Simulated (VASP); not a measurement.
# AlFe (Pm-3m) in VASP: further runs

AlFe is run at these levels: PBE; tasks: single point.

Everything below comes from runs of VASP 6.6.1. Logs are shortened: lines on timing, memory, paths and dates and some standing lists are left out, and cuts for length are marked.

## 1. The cell of the first run

The structure is cubic, space group Pm-3m (No. 221). Conventional cell: a = 2.910 Å, b = 2.910 Å, c = 2.910 Å, α = 90.00°, β = 90.00°, γ = 90.00°. Al (site symmetry m-3m) has 8 Fe at 2.52 Å and 6 Al at 2.91 Å within 3.3 Å. Fe (site symmetry m-3m) has 8 Al at 2.52 Å and 6 Fe at 2.91 Å within 3.3 Å.

## 2. Single point, PBE

INCAR reads:

```
PREC = Accurate
ENCUT = 520
EDIFF = 1E-6
ISMEAR = -1
SIGMA = 0.1
LREAL = False
LASPH = True
NELM = 60
ALGO = Normal
ISIF = 2
LWAVE = False
LCHARG = False
GGA = PE
NBANDS = 19
```

KPOINTS reads:

```
Automatic mesh
0
Gamma
  10 10 5
```

POSCAR reads:

```
AlFe
1.0
    2.9100000000      0.0000000000      0.0000000000
    0.0000000000      2.9100000000      0.0000000000
    0.0000000000      0.0000000000      5.8200000000
Al Fe
2 2
Direct
    0.0000000000      0.0000000000      0.0000000000
    0.0000000000      0.0000000000      0.5000000000
    0.5000000000      0.5000000000      0.2500000000
    0.5000000000      0.5000000000      0.7500000000
```

Potentials or basis: VASP PAW PBE potentials, release 64 (Al, Fe).

The run is started by

```
> cat potpaw_PBE.64/Al/POTCAR potpaw_PBE.64/Fe/POTCAR > POTCAR
> mpirun -np 1 vasp_std > vasp.out
```

OUTCAR:

```text
PREC = Accurate
   ENCUT = 520
   EDIFF = 1E-6
   ISMEAR = -1
   LREAL = False
   LASPH = True
   NELM = 60
   ISIF = 2
   GGA = PE

 ion  position               nearest neighbor table
   1  0.000  0.000  0.000-   3 2.52   4 2.52   3 2.52   4 2.52   3 2.52   4 2.52   3 2.52   4 2.52
                             2 2.91   2 2.91
   2  0.000  0.000  0.500-   3 2.52   4 2.52   3 2.52   4 2.52   3 2.52   4 2.52   3 2.52   4 2.52
                             1 2.91   1 2.91
   3  0.500  0.500  0.250-   1 2.52   2 2.52   1 2.52   2 2.52   1 2.52   2 2.52   1 2.52   2 2.52
                             4 2.91   4 2.91
   4  0.500  0.500  0.750-   1 2.52   2 2.52   1 2.52   2 2.52   1 2.52   2 2.52   1 2.52   2 2.52
                             3 2.91   3 2.91

  LATTYP: Found a simple tetragonal cell.
 ALAT       =     2.9100000000
 C/A-ratio  =     2.0000000000

  Lattice vectors:

 A1 = (   2.9100000000,   0.0000000000,   0.0000000000)
 A2 = (   0.0000000000,   2.9100000000,   0.0000000000)
 A3 = (   0.0000000000,   0.0000000000,   5.8200000000)

Analysis of symmetry for initial positions (statically):
=====================================================================
 Subroutine PRICEL returns following result:

  LATTYP: Found a simple cubic cell.
 ALAT       =     2.9100000000

  Lattice vectors:

 A1 = (   2.9100000000,   0.0000000000,   0.0000000000)
 A2 = (   0.0000000000,   2.9100000000,   0.0000000000)
 A3 = (   0.0000000000,   0.0000000000,   2.9100000000)

   2 primitive cells build up your supercell.

 Routine SETGRP: Setting up the symmetry group for a
 simple tetragonal supercell.

 Subroutine GETGRP returns: Found 16 space group operations
 (whereof 16 operations were pure point group operations)
 out of a pool of 16 trial point group operations.

The static configuration has the point symmetry D_4h.

Analysis of symmetry for dynamics (positions and initial velocities):
=====================================================================
 Subroutine PRICEL returns following result:

  LATTYP: Found a simple cubic cell.
 ALAT       =     2.9100000000

  Lattice vectors:

 A1 = (   2.9100000000,   0.0000000000,   0.0000000000)
 A2 = (   0.0000000000,   2.9100000000,   0.0000000000)
 A3 = (   0.0000000000,   0.0000000000,   2.9100000000)

   2 primitive cells build up your supercell.

 Routine SETGRP: Setting up the symmetry group for a
 simple tetragonal supercell.

 Subroutine GETGRP returns: Found 16 space group operations
 (whereof 16 operations were pure point group operations)
 out of a pool of 16 trial point group operations.

The dynamic configuration has the point symmetry D_4h.

 Subroutine INISYM returns: Found 16 space group operations
 (whereof 16 operations are pure point group operations),
 and found     2 'primitive' translations

----------------------------------------------------------------------------------------

                                     Primitive cell

  volume of cell :      24.6422

  direct lattice vectors                    reciprocal lattice vectors
     2.910000000  0.000000000  0.000000000     0.343642612  0.000000000  0.000000000
     0.000000000  2.910000000  0.000000000     0.000000000  0.343642612  0.000000000
     0.000000000  0.000000000  2.910000000     0.000000000  0.000000000  0.343642612

  length of vectors
     2.910000000  2.910000000  2.910000000     0.343642612  0.343642612  0.343642612

  position of ions in fractional coordinates (direct lattice)
     0.000000000  0.000000000  0.000000000
     0.500000000  0.500000000  0.500000000

  ion indices of the primitive-cell ions
   primitive index   ion index
                 1           1
                 2           3

----------------------------------------------------------------------------------------

 KPOINTS: Automatic mesh

Automatic generation of k-mesh.
 Grid dimensions read from file:
 generate k-points for:   10   10    5

 Generating k-lattice:

  Cartesian coordinates                     Fractional coordinates (reciprocal lattice)
     0.034364261  0.000000000  0.000000000     0.100000000  0.000000000  0.000000000
     0.000000000  0.034364261  0.000000000     0.000000000  0.100000000  0.000000000
     0.000000000  0.000000000  0.034364261     0.000000000  0.000000000  0.200000000

  Length of vectors
     0.034364261  0.034364261  0.034364261

  Shift w.r.t. Gamma in fractional coordinates (k-lattice)
     0.000000000  0.000000000  0.000000000

 Subroutine IBZKPT returns following result:
 ===========================================

 Found     63 irreducible k-points:

 Following reciprocal coordinates:
            Coordinates               Weight
  0.000000  0.000000  0.000000      1.000000
  0.100000  0.000000  0.000000      4.000000
  0.200000  0.000000  0.000000      4.000000
  0.300000  0.000000  0.000000      4.000000
  0.400000  0.000000  0.000000      4.000000
  0.500000  0.000000  0.000000      2.000000
[... 16 lines left out ...]
  0.100000  0.000000  0.200000      8.000000
  0.200000  0.000000  0.200000      8.000000
 [... further k-points ...]
   k-points           NKPTS =     63   k-points in BZ     NKDIM =     63   number of bands    NBANDS=     19
   number of dos      NEDOS =    301   number of ions     NIONS =      4
   total plane-waves  NPLWV =  27648
   dimension x,y,z NGX =    24 NGY =   24 NGZ =   48
   dimension x,y,z NGXF=    48 NGYF=   48 NGZF=   96
   ions per type =               2   2
   NGX,Y,Z   is equivalent  to a cutoff of  13.71, 13.71, 13.71 a.u.
   NGXF,Y,Z  is equivalent  to a cutoff of  27.42, 27.42, 27.42 a.u.
 SYSTEM =  unknown system
   PREC   = accura    normal or accurate (medium, high low for compatibility)
   ISTART =      0    job   : 0-new  1-cont  2-samecut
   ICHARG =      2    charge: 1-file 2-atom 10-const
   ISPIN  =      1    spin polarized calculation?
   LNONCOLLINEAR =      F non collinear calculations
   LSORBIT =      F    spin-orbit coupling
   LASPH  =      T    aspherical Exc in radial PAW
   ENCUT  =  520.0 eV  38.22 Ry    6.18 a.u.   5.41  5.41 10.82*2*pi/ulx,y,z
   NELM   =     60;   NELMIN=  2; NELMDL= -5     # of ELM steps
   EDIFF  = 0.1E-05   stopping-criterion for ELM
   LREAL  =      F    real-space projection
   EDIFFG = 0.1E-04   stopping-criterion for IOM
   NSW    =      0    number of steps for IOM
   IBRION =     -1    ionic relax: 0-MD 1-quasi-New 2-CG
   NFREE  =      0    steps in history (QN), initial steepest desc. (CG)
   ISIF   =      2    stress and relaxation
   ISYM   =      2    0-nonsym 1-usesym 2-fastsym
   POTIM  = 0.5000    time-step for ionic-motion
   TEBEG  =    0.0;   TEEND  =   0.0 temperature during run
   PSTRESS=    0.0 pullay stress
   NELECT =      22.0000    total number of electrons
   NUPDOWN=      -1.0000    fix difference up-down
   EMIN   =  10.00;   EMAX   =-10.00  energy-range for DOS
   EFERMI =   0.00;   METHOD = LEGACY
   ISMEAR =    -1;   SIGMA  =   0.10  broadening in eV -4-tet -1-fermi 0-gaus
   EFERMI_NEDOS =   21; number of points for ismear=-14 and -15
   IALGO  =     38    algorithm
   IMIX   =      4    mixing-type and parameters
     AMIX     =   0.40;   BMIX     =  1.00
     AMIX_MAG =   1.60;   BMIX_MAG =  1.00
  volume/ion in A,a.u.               =      12.32        83.15
  Fermi-wavevector in a.u.,A,eV,Ry     =   1.251160  2.364349 21.298567  1.565401
  Thomas-Fermi vector in A             =   2.385120
   LORBIT       =      0    0 simple, 1 ext, 2 COOP (PROOUT), +10 PAW based schemes
   GGA     = PE    functional components
   LHFCALC =     F    Hartree Fock is set to
   AEXX    =    0.0000 exact exchange contribution
   IVDW    =     0    specifies the selected vdW correction
   LEPSILON=     F    determine dielectric tensor
   LRPA    =     F    only Hartree local field effects (RPA)
 non-spin polarized calculation
  energy-cutoff  :      520.00
  volume of cell :       49.28
 maximum number of plane-waves:      1373
 NGX is ok and might be reduce to    24

 number of electron      21.9999988 magnetization

 Free energy of the ion-electron system (eV)
  ---------------------------------------------------
  ext. energy  EPLUGINS =         0.00000000
  ---------------------------------------------------
  free energy    TOTEN  =       -25.28149809 eV

  energy without entropy =      -25.09295486  energy(sigma->0) =      -25.18722648

 E-fermi :   7.5548     XC(G=0): -11.9719

 val. band max:        7.5505342542   @ k =   0.3000   0.1000   0.2000
 cond. band min:       7.5603152131   @ k =   0.1000   0.0000   0.0000
 fundamental gap:      0.0097809589
 Fermi energy:         7.5548188311

 k-point     1 :       0.0000    0.0000    0.0000
  band No.  band energies     occupation
      1      -2.5610      2.00000
      2       1.4901      2.00000
      3       1.8025      2.00000
      4       5.4489      2.00000
      5       5.4489      2.00000
      6       6.0690      2.00000
[... 11 lines left out ...]
     18      16.7994      0.00000
     19      16.7994      0.00000

 k-point     2 :       0.1000    0.0000    0.0000
  band No.  band energies     occupation
      1      -2.3786      2.00000
      2       1.5936      2.00000
      3       1.9856      2.00000
      4       5.4187      2.00000
      5       5.5031      2.00000
      6       6.1146      2.00000
[... 11 lines left out ...]
     18      16.7569      0.00000
     19      17.1430      0.00000

 k-point     3 :       0.2000    0.0000    0.0000
  band No.  band energies     occupation
      1      -1.8379      2.00000
      2       1.8882      2.00000
      3       2.5212      2.00000
      4       5.2055      2.00000
      5       5.6495      2.00000
      6       6.2232      2.00000
[... 434 lines left out ...]
      1      -2.1975      2.00000
      2       0.3748      2.00000
      3       3.2962      2.00000
      4       5.4470      2.00000
      5       5.5091      2.00000
      6       6.0296      2.00000
[... 11 lines left out ...]
     18      17.2715      0.00000
     19      17.3568      0.00000

 k-point    24 :       0.2000    0.0000    0.2000
  band No.  band energies     occupation
      1      -1.6611      2.00000
      2       0.8250      2.00000
      3       3.6481      2.00000
      4       5.2758      2.00000
      5       5.6404      2.00000
      6       6.0247      2.00000
[... 11 lines left out ...]
     18      15.9728      0.00000
     19      17.4604      0.00000

 [... further k-points ...]

------------------------ aborting loop because EDIFF is reached ----------------------------------------

  FORCE on cell =-STRESS in cart. coord.  units (eV):
  Direction    XX          YY          ZZ          XY          YZ          ZX
  --------------------------------------------------------------------------------------
  -------------------------------------------------------------------------------------
  Total       -2.0367883     -2.0367883     -2.0367948      0.0000000      0.0000000      0.0000000
  in kB      -66.2136470    -66.2136470    -66.2138572      0.0000000      0.0000000      0.0000000
  external PRESSURE =     -66.2137171 kB  Pullay stress =       0.0000000 kB

 VOLUME and BASIS-vectors are now :
 -----------------------------------------------------------------------------
  energy-cutoff  :      520.00
  volume of cell :       49.28
      direct lattice vectors                 reciprocal lattice vectors
     2.910000000  0.000000000  0.000000000     0.343642612  0.000000000  0.000000000
     0.000000000  2.910000000  0.000000000     0.000000000  0.343642612  0.000000000
     0.000000000  0.000000000  5.820000000     0.000000000  0.000000000  0.171821306

 POSITION                                       TOTAL-FORCE (eV/Angst)
 -----------------------------------------------------------------------------------
      0.00000      0.00000      0.00000        -0.000000      0.000000      0.000000
      0.00000      0.00000      2.91000        -0.000000      0.000000     -0.000000
      1.45500      1.45500      1.45500         0.000000     -0.000000      0.000000
      1.45500      1.45500      4.36500        -0.000000     -0.000000      0.000000
 -----------------------------------------------------------------------------------
    total drift:                                0.000000     -0.000000     -0.000000

  FREE ENERGIE OF THE ION-ELECTRON SYSTEM (eV)
  ---------------------------------------------------
  free  energy   TOTEN  =       -25.2814980902 eV

  energy  without entropy=      -25.0929548647  energy(sigma->0) =      -25.18722648
```

It took 36 s on 1 thread of Intel Xeon 8481C, shared host; peak memory 0.2 GiB.

Results:

```yaml
Free_energy: -25.2815 eV
Pressure: -6.6 GPa
Band_gap_on_the_k_mesh: zero (bands 11 and 12 overlap by 1.30 eV)
```

Levels at points of the mesh, in eV from the Fermi level:
| k point | band 8 | band 9 | band 10 | band 11 | band 12 | band 13 | band 14 | band 15 |
| --- | --- | --- | --- | --- | --- | --- | --- | --- |
| (0.00, 0.00, 0.00) | -0.83 | 0.12 | 0.12 | 0.12 | 0.24 | 1.17 | 6.24 | 6.24 |
| (0.50, 0.00, 0.00) | -0.83 | -0.83 | -0.59 | -0.59 | 0.24 | 0.77 | 1.17 | 3.34 |
| (0.50, 0.50, 0.00) | -0.59 | -0.59 | 0.77 | 0.81 | 0.81 | 3.04 | 3.04 | 3.04 |

Caveat: the cell stands under tension; the run has no spin polarisation. Spin polarisation is off, so any magnetic state and its effect on volume and gap are missing.

## 3. Single point, PBE, collinear spin, ferromagnetic start

INCAR reads:

```
SYSTEM = AlFe
ALGO     = Normal         ! electronic algorithm
EDIFF    = 1E-7           ! SCF threshold, eV
ENCUT    = 520            ! plane-wave cutoff, eV
GGA      = PE             ! functional
ISIF     = 2              ! what is computed and relaxed
ISMEAR   = -1             ! smearing method
ISPIN    = 2              ! spin polarisation
LASPH    = .True.         ! aspherical terms in the spheres
LCHARG   = .False.        ! write CHGCAR
LMAXMIX  = 4              ! l up to which the mixer works
LORBIT   = 11             ! projections on sites
LREAL    = .False.        ! projectors in reciprocal space
LWAVE    = .False.        ! write WAVECAR
MAGMOM   = 0 0 3 3        ! initial moments
NBANDS   = 23             ! bands
NELM     = 150            ! most SCF steps
PREC     = Accurate       ! precision mode
SIGMA    = 0.1            ! smearing width, eV
```

KPOINTS reads:

```
k-points
0
Gamma
  10 10 5
  0 0 0
```

POSCAR is that of step 2.

Potentials or basis: VASP PAW PBE potentials, release 64 (Al, Fe).

The run is started by

```
> cat potpaw_PBE.64/Al/POTCAR potpaw_PBE.64/Fe/POTCAR > POTCAR
> mpirun -np 1 vasp_std > vasp.out
```

Wall time 1.8 min (1 thread of Intel Xeon 8481C, shared host); peak memory 0.26 GiB.

Results (log left out):

```yaml
Free_energy: -25.3407 eV
Pressure: -5.7 GPa
Net_moment: 1.49 μB per cell
Site_moments: Al -0.03; Fe +0.79 μB
Valence_electrons_inside_the_program's_atomic_spheres: Al 0.82; Fe 7.34
```

Levels at points of the mesh, in eV from the Fermi level:
Spin up:
```
           k point  band 8  band 9  band 10  band 11  band 12  band 13  band 14  band 15  band 16  band 17
(0.00, 0.00, 0.00)   -1.36   -0.47    -0.47    -0.47    -0.36     0.72     6.08     6.08     6.08     8.59
(0.50, 0.00, 0.00)   -1.36   -1.36    -1.14    -1.14    -0.36     0.30     0.72     3.00     3.70     8.59
(0.50, 0.50, 0.00)   -1.14   -1.14     0.30     0.34     0.34     2.86     2.86     2.86     3.00     3.70
```
Spin down:
```csv
k point,band 6,band 7,band 8,band 9,band 10,band 11,band 12,band 13,band 14,band 15
"(0.00, 0.00, 0.00)",-1.39,-0.61,-0.61,0.40,0.40,0.40,0.52,1.30,6.10,6.10
"(0.50, 0.00, 0.00)",-2.15,-1.39,-0.61,-0.61,-0.35,-0.35,0.52,0.93,1.30,3.38
"(0.50, 0.50, 0.00)",-2.15,-2.15,-0.35,-0.35,0.93,0.97,0.97,2.93,2.93,2.93
```

Caveat: the cell stands under tension.

(Part 1 of 2 ends here.)
